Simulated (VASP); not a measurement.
Crystal: Fe.

```xyz
4
Lattice="3.2210 0.0000 0.0000 -1.6105 2.7894 0.0000 0.0000 0.0000 5.3146" Properties=species:S:1:pos:R:3 pbc="T T T"
Fe    0.0000    1.8596    2.3251
Fe    1.6105    0.9298    4.9824
Fe    1.6105    0.9298    2.9895
Fe    0.0000    1.8596    0.3322
```

- Program: VASP 6.6.1
- Task: relaxation of cell and atoms
- Functional: r2SCAN
- Potentials or basis: VASP PAW PBE potentials, release 64 (Fe)
- Cutoff: 600 eV
- k mesh: 6 × 6 × 4
- Occupations: gaussian, width 0.1 eV
- Spin: no spin polarisation

At the start: pressure 33.8 GPa; volume 11.94 Å³/atom.

Problem. Where does the relaxation end?

Solution. Over 7 steps the energy falls by 174.2 meV/atom and the volume is 13.79 Å³/atom (+15.5 %); space group P6_3/mmc (No. 194, to 0.05 Å).

The path:
| step | energy change (eV) | largest force (eV/Å) | pressure (GPa) | volume (Å³) |
| --- | --- | --- | --- | --- |
| 1 | 0.0000 | 0.1342 | 33.82 | 47.75 |
| 2 | 0.2937 | 0.0890 | -21.90 | 67.37 |
| 3 | -0.6953 | 0.0922 | -1.09 | 55.60 |
| 4 | -0.6964 | 0.0926 | -0.22 | 55.31 |
| 5 | -0.6963 | 0.0928 | 0.35 | 55.15 |
| 6 | -0.6968 | 0.0330 | 0.33 | 55.15 |
| 7 | -0.6969 | 0.0061 | 0.31 | 55.15 |

Final structure:
```
CELL_PARAMETERS angstrom
3.37772 0.00000 0.00000
-1.68886 2.92519 0.00000
0.00000 0.00000 5.58134
ATOMIC_POSITIONS crystal
Fe 0.33333 0.66667 0.43855
Fe 0.66667 0.33333 0.93855
Fe 0.66667 0.33333 0.56145
Fe 0.33333 0.66667 0.06145
```

Caveat: the k points lie up to 0.36 Å⁻¹ apart in the final cell; the volume moved by over 15 % at a fixed basis, so the end points are rough; the PAW data sets were made with another functional, which shifts forces and pressure a little; the run has no spin polarisation.

Time and hardware: the r2SCAN cell relaxation behind this (4 atoms in its input) took 12 min (wall time) on one MPI rank of AMD EPYC 7R43 (Zen 3). Launch command: `mpirun -np 1 vasp_std > vasp.out`. The host was shared with other jobs, which can slow a run.
